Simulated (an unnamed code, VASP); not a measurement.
# TiSi2: VASP beside the unnamed code

The input INCAR:

```
PREC = Accurate ; ENCUT = 520
EDIFF = 1E-7 ; ISMEAR = 0
SIGMA = 0.15 ; LREAL = F
LASPH = T ; NELM = 100
ALGO = Normal ; ISIF = 2
LWAVE = F ; LCHARG = T
GGA = PS ; LELF = T
LVHAR = T ; NBANDS = 29
```

File KPOINTS:

```
Automatic mesh
0
Gamma
  14 14 14
```

File POSCAR:

```
TiSi2
1.0
    0.0000000000      4.0910612953      4.2480470636
    2.3808780418      0.0000000000      4.2480470636
    2.3808780418      4.0910612953      0.0000000000
Ti Si
2 4
Direct
    0.7405497049      0.7594502951      0.7594502951
    0.5094502951      0.4905497049      0.4905497049
    0.0835164255      0.4221311468      0.0888176993
    0.4055347284      0.0888176993      0.4221311468
    0.1664835745      0.8278688532      0.1611823007
    0.8444652716      0.1611823007      0.8278688532
```

Input for the unnamed code:

```yaml
crystal:
  lattice:
    - [0.0, 4.0910612953, 4.2480470636]
    - [2.3808780418, 0.0, 4.2480470636]
    - [2.3808780418, 4.0910612953, 0.0]
  atoms:
    - { symbol: Ti, position: [0.7405497049, 0.7594502951, 0.7594502951] }
    - { symbol: Ti, position: [0.5094502951, 0.4905497049, 0.4905497049] }
    - { symbol: Si, position: [0.0835164255, 0.4221311468, 0.0888176993] }
    - { symbol: Si, position: [0.4055347284, 0.0888176993, 0.4221311468] }
    - { symbol: Si, position: [0.1664835745, 0.8278688532, 0.1611823007] }
    - { symbol: Si, position: [0.8444652716, 0.1611823007, 0.8278688532] }
basis:
  ecutwfc: 420
kpoints:
  mp_grid: { grid: [14, 14, 14] }
hamiltonian:
  xc: pbesol
scf:
  occupations: { method: gaussian, width: 0.15 }
output:
  forces: true
  stress: true
  eigenvalues: true
```

Change from the starting cell: mode 9 (265.9 1/cm) frozen in, largest displacement +0.045 Å.

Alike in both runs: task single point; functional PBEsol; k mesh 14 × 14 × 14; occupations gaussian, width 0.15 eV; no spin polarisation.

|  | VASP | unnamed code |
| --- | --- | --- |
| version | VASP 6.6.1 | unnamed code |
| potentials or method | VASP PAW PBE potentials, release 64 (Ti_sv, Si) | scalar-relativistic, plane waves, PAW |
| plane-wave cutoff (eV) | 520 | 420 |
| valence electrons in the cell | 40 | 40 |

|  | VASP | unnamed code | unnamed code less VASP |
| --- | --- | --- | --- |
| gap on the k mesh at the Fermi level (eV) | none | none | - |
| pressure (GPa) | 0.4 | 0.2 | -0.13 |
| traceless stress, the component that is largest in VASP (GPa) | 1.27 | 1.26 | -0.005 |
| rms of the force components (eV/Å) | 0.223 | 0.223 | -0.0001 |

VASP's potentials were made for PBE, not for PBEsol. Atom by atom the forces differ by 0.001 eV/Å (rms over components). A gap of «none» marks a metal or a gap that the smearing closes. With one functional, cell and mesh, what is left measures potentials, basis and numerics.

Run times:

|  | VASP | unnamed code |
| --- | --- | --- |
| wall time | not given | 28 s |
| run on | 1 core | 2 threads |
| processor | Intel Xeon Platinum 8259CL (Skylake/Cascade Lake) | Intel Xeon 6975P-C (Granite Rapids) |
| launch command | `mpirun -np 1 vasp_std > vasp.out` | `dft run input.yaml --threads 2 --pin off --max-ram 5120MiB --backend cpu --events-out ev --progress --plain --runs-dir out` |

Each time is that of a single run on a host shared with other jobs, which can slow it. A time includes anything else that the run computed. The unnamed code was a development build. These times show the scale of the cost.
